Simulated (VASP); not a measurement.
A run of VASP 6.6.1 is set up as follows.

INCAR

```
ALGO     = Normal         # electronic algorithm
EDIFF    = 1E-8           # SCF threshold, eV
ENCUT    = 520            # plane-wave cutoff, eV
GGA      = PE             # functional
ISIF     = 2              # what is computed and relaxed
ISMEAR   = -1             # smearing method
ISPIN    = 2              # spin polarisation
LASPH    = True           # aspherical terms in the spheres
LCHARG   = False          # write CHGCAR
LEFG     = True         
LMAXMIX  = 6              # l up to which the mixer works
LORBIT   = 11             # projections on sites
LREAL    = False          # projectors in reciprocal space
LWAVE    = False          # write WAVECAR
MAGMOM   = 7 7            # initial moments
NBANDS   = 29             # bands
NELM     = 150            # most SCF steps
PREC     = Accurate       # precision mode
SIGMA    = 0.03           # smearing width, eV
```

File KPOINTS:

```
k-points
0
Gamma
  9 9 9
```

File POSCAR:

```
Gd
1.0
    0.0000000000      3.4948502666      3.4948502666
    3.4948502666      0.0000000000      3.4948502666
    3.4948502666      3.4948502666      0.0000000000
Gd
2
Direct
    0.0000000000      0.0000000000      0.0000000000
    0.2500000000      0.2500000000      0.2500000000
```

Potentials or basis: VASP PAW PBE potentials, release 64 (Gd).

The run is started by

```bash
$ cat potpaw_PBE.64/Gd/POTCAR > POTCAR
$ mpirun -np 1 vasp_std > vasp.out
```

Predict the net moment.

15.36 μB per cell.

What does it give for the site moments?

Gd +6.99 μB.

What does it give for the pressure?

0.0 GPa.

Caveat: without QUAD_EFG the Cq values of the log hold for a quadrupole moment of 1 mb, not for the nuclei. The state reached can hang on the start; a lower one may exist.

Timing: the VASP run behind this (2 atoms in its input) took 11 min of wall time on one MPI rank of Intel Xeon Platinum 8259CL (Skylake/Cascade Lake). The host was shared with other jobs, which can slow a run.
